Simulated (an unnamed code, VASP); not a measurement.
One calculation of BaTe, two programs

```
CELL_PARAMETERS angstrom
4.26247 0.00000 0.00000
0.00000 4.26247 0.00000
0.00000 0.00000 4.26247
ATOMIC_POSITIONS crystal
Ba 0.00000 0.00000 0.00000
Te 0.50677 0.50677 0.50677
```

Change from the starting cell: all Te atoms moved -0.050 Å, as atom 2 towards its neighbour atom 1 (Ba) at 3.691 Å.

Alike in both runs: task single point; functional PBEsol; k mesh 6 × 6 × 6; occupations gaussian, width 0.05 eV; no spin polarisation.

```csv
,VASP,unnamed code
version,VASP 6.6.1,unnamed code
potentials or method,"VASP PAW PBE potentials, release 64 (Ba_sv, Te)","scalar-relativistic, plane waves, PAW"
plane-wave cutoff (eV),520,420
valence electrons in the cell,16,26
```

VASP gave:

* gap on the k mesh at the Fermi level (eV): 0.72
* least direct gap on the mesh (eV): 0.89
* pressure (GPa): -1.7
* rms of the force components (eV/Å): 0.021

Question: Estimate the unnamed code's values.

Answer: gap on the k mesh at the Fermi level (eV): 0.82; least direct gap on the mesh (eV): 0.99; pressure (GPa): -2.2; rms of the force components (eV/Å): 0.020.

VASP's potentials were made for PBE, not for PBEsol. Atom by atom the forces differ by 0.002 eV/Å (rms over components). VASP's potentials hold 16 valence electrons a cell and the unnamed code's 26, so a difference there can come from the potentials and not from the codes.

Spin-orbit coupling is off throughout.
